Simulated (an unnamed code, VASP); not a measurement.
**Sn: VASP beside the unnamed code**

```xyz
7
Lattice="5.5600 0.0000 0.0000 0.0000 5.5600 0.0000 0.0000 0.0000 5.5600" Properties=species:S:1:pos:R:3 pbc="T T T"
Sn    2.7800    2.7800    0.0000
Sn    0.0000    2.7800    2.7800
Sn    2.7800    0.0000    2.7800
Sn    2.7800    2.7800    2.7800
Sn    2.7800    0.0000    0.0000
Sn    0.0000    2.7800    0.0000
Sn    0.0000    0.0000    2.7800
```

Alike in both runs: task relaxation of cell and atoms; functional PBE; k mesh 4 × 4 × 4; occupations gaussian, width 0.1 eV; no spin polarisation.

|  | VASP | unnamed code |
| --- | --- | --- |
| version | VASP 6.6.1 | unnamed code |
| potentials or method | VASP PAW PBE potentials, release 64 (Sn_d), cutoff 600 eV | scalar-relativistic, plane waves, PAW |
| valence electrons in the cell | 98 | 98 |

VASP gave:

| Quantity | Value |
| --- | --- |
| gap on the k mesh at the Fermi level, each at its own relaxed structure (eV) | none |
| relaxed volume (Å³/atom) | 32.41 |
| relaxed cell length with the largest relative difference (Å) | 6.099 |

**Question.** What did the unnamed code give for the same quantities?

**Answer.** gap on the k mesh at the Fermi level, each at its own relaxed structure (eV): none; relaxed volume (Å³/atom): 32.56; relaxed cell length with the largest relative difference (Å): 6.108.

A gap of «none» marks a metal or a gap that the smearing closes.

Noted on VASP's run: the volume moved by over 15 %.

Time and hardware:

- unnamed code: 47 s of wall time on 1 thread of an Arm Neoverse V1, started by `dft run input.yaml --threads 1 --pin off --max-ram 2560MiB --backend cpu --events-out ev --progress --plain --runs-dir out`.

Each run was timed once on a shared host, so it is rough. The unnamed code's time covers its whole relaxation, of 6 steps. The unnamed code was a development build.
